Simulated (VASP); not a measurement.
BN, 12 atoms in the cell. The typed cell holds 12 atoms: a = 2.555 Å, b = 2.555 Å, c = 12.715 Å, α = 87.70°, β = 85.39°, γ = 60.00°.  This cell differs from its parent crystal: the part above a cut slid along it.

* Program: VASP 6.6.1
* Task: single point
* Functional: PBE
* Potentials or basis: VASP PAW PBE potentials, release 64 (B, N)
* Cutoff: 520 eV
* k mesh: 10 × 10 × 2
* Occupations: gaussian, width 0.05 eV
* Spin: no spin polarisation
* Dipole correction: no
* Further INCAR settings: ALGO = Normal; EDIFF = 1e-06; NBANDS = 36

Potentials or basis: VASP PAW PBE potentials, release 64 (B, N).

Command:

```sh
$ cat potpaw_PBE.64/B/POTCAR potpaw_PBE.64/N/POTCAR > POTCAR
$ mpirun -np 1 vasp_std > vasp.out
```

Hardware: 1 thread of Intel(R) Xeon(R) Platinum 8488C (Sapphire Rapids) (shared host).

**Question.** Estimate the wall time of this run.

**Answer.** It took 3.9 min on 1 thread of Intel(R) Xeon(R) Platinum 8488C (Sapphire Rapids), with other jobs on the host, peak memory 0.3 GiB. Counts: scf iterations 15, k points 104.
